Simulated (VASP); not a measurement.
ZrHg3: single point with LDA

The system is ZrHg3.

```
Zr Hg
1.0
     0.00000    3.42508    3.42508
     3.42508    0.00000    3.42508
     3.42508    3.42508    0.00000
Zr Hg
1 3
Direct
  0.00000 0.00000 0.00000
  0.50000 0.50000 0.50000
  0.25000 0.25000 0.25000
  0.75000 0.75000 0.75000
```

| Property | Result |
| --- | --- |
| Program | VASP 6.6.1 |
| Task | single point |
| Functional | LDA |
| Potentials or basis | VASP PAW LDA potentials, release 64 (Zr_sv, Hg) |
| Cutoff | 500 eV |
| k mesh | 7 × 7 × 7 |
| Occupations | methfessel-paxton, width 0.0188 eV |
| Spin | no spin polarisation |

```yaml
Pressure: 1.0 GPa
```

Levels at points of the mesh, in eV from the Fermi level:
| k point | band 21 | band 22 | band 23 | band 24 | band 25 | band 26 | band 27 | band 28 |
| --- | --- | --- | --- | --- | --- | --- | --- | --- |
| (0.00, 0.00, 0.00) | -1.20 | -1.20 | -1.20 | -1.20 | 1.03 | 1.03 | 1.38 | 3.06 |

It took 72 s on 1 thread of Intel Xeon 8259CL (shared host), peak memory 0.19 GiB.

Caveat: spin-orbit coupling is left out, which moves the levels of the heavy elements.
